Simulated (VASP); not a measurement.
Wanted: the native input for a VASP 6.6.1 run.

| Property | Result |
| --- | --- |
| Task | single point |
| Functional | LDA |
| Potentials or basis | VASP PAW LDA potentials, release 64 (W_sv, C, B) |
| Cutoff | 520 eV |
| k mesh | 4 × 5 × 1 |
| Occupations | fermi-dirac, width 0.1 eV |
| Spin | no spin polarisation |
| Dipole correction | no |
| Further INCAR settings | ALGO = Normal; EDIFF = 1e-06; NBANDS = 88; NELMDL = -8 |

The structure of BW8C8 lies in POSCAR:

```
BW8C8
1.0
    5.7891000000      0.0000000000      0.0000000000
    0.0000000000      5.6642200000      0.0000000000
    0.0000000000      0.0000000000     17.1779230000
W C B
8 8 1
Direct
    0.0000000000      0.0000000000      0.0582143000
    0.2500842938      0.0000336431      0.1953233911
    0.0000000000      0.5000000000      0.0582143000
    0.2500337664      0.5000421277      0.1942285830
    0.5000000000      0.0000000000      0.0582143000
    0.7500882785      0.0000198544      0.2038362811
    0.5000000000      0.5000000000      0.0582143000
    0.7500543590      0.5000219182      0.1923655086
    0.0056071148      0.2473105914      0.1495144655
    0.4725159650      0.2535001887      0.2531833461
   -0.0072940720      0.7517537701      0.1416904892
    0.0274849527      0.7465005874      0.2532299241
    0.5074341880      0.2482391579      0.1416894544
    0.6928961453      0.2656844799      0.2927319566
    0.4945351376      0.7527151171      0.1495082307
    0.8070136702      0.7342372053      0.2927404647
    0.7499857625      0.4999430219      0.3217267058
```

The input as run:

INCAR

```
PREC = Accurate ; ENCUT = 520
EDIFF = 1E-6 ; ISMEAR = -1
SIGMA = 0.1 ; LREAL = False
LASPH = True ; NELM = 120
ALGO = Normal ; ISIF = 2
LWAVE = False ; LCHARG = False
GGA = CA ; NBANDS = 88
GGA_COMPAT = False ; NELMDL = -8
```

KPOINTS

```
regular mesh
0
Gamma
  4 5 1
```

Potentials or basis: VASP PAW LDA potentials, release 64 (W_sv, C, B).

Run with:

```console
$ cat potpaw_LDA.64/W_sv/POTCAR potpaw_LDA.64/C/POTCAR potpaw_LDA.64/B/POTCAR > POTCAR
$ mpirun -np 1 vasp_std > vasp.out
```

It gave:

```
Largest force          : 0.674 eV/Å
Band gap on the k mesh : zero (an odd number of electrons rules out a gap without spin polarisation)
```

Caveat: there is no dipole correction, which matters where the two faces differ; spin-orbit coupling is left out, which moves the levels of the heavy elements; an odd number of electrons without spin polarisation forces a metal; a magnetic or distorted state may lie lower.

It took 31 min on 1 thread of Oxide Virtual Turin-like Processor, on a shared host, peak memory 0.64 GiB.
